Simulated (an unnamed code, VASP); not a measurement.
# CuO: VASP beside the unnamed code

```
Cu O
1.0
     0.00000    2.32966    2.26180
     2.32966    0.00000    2.26180
     2.32966    2.32966    0.00000
Cu O
1 1
Cartesian
  0.0000 0.0000 0.0000
  1.1648 1.1648 1.1309
```

Change from the starting cell: x and y stretched by +3 %, z held, crystal datasets.

Alike in both runs: task electric field gradients; functional PBE; k mesh 16 × 16 × 16; occupations fermi-dirac, width 0.05 eV; no spin polarisation.

|  | VASP | unnamed code |
| --- | --- | --- |
| version | VASP 6.6.1 | unnamed code |
| potentials or method | VASP PAW PBE potentials, release 64 (Cu, O), cutoff 520 eV | all-electron PAW with datasets made for the crystal, scalar-relativistic |

The unnamed code gave:

```
pressure (GPa)                                                : -7.1
traceless stress, the component that is largest in VASP (GPa) : 0.52
size of Vzz on the site where it differs most (V/Å²)          : 3.0
```

Problem. What did VASP give for the same quantities?

Solution. Pressure (GPa): -6.6; traceless stress, the component that is largest in VASP (GPa): 0.49; size of Vzz on the site where it differs most (V/Å²): 3.3.

The unnamed code ran all-electron here, and VASP with PAW potentials.

Cost of the runs:

|  | VASP | unnamed code |
| --- | --- | --- |
| wall time | not given | 43 s |
| run on | 1 core | 1 thread |
| processor | Intel Xeon Platinum 8259CL (Skylake/Cascade Lake) | Arm Neoverse V2 |
| launch command | `mpirun -np 1 vasp_std > vasp.out` | `dft run input.yaml --threads 1 --pin off --max-ram 2048MiB --backend cpu --events-out ev --progress --plain --runs-dir out` |

Each time is that of a single run on a host shared with other jobs, which can slow it. A run may also have computed things that aren't shown. The unnamed code was a development build. These times show the scale of the cost.
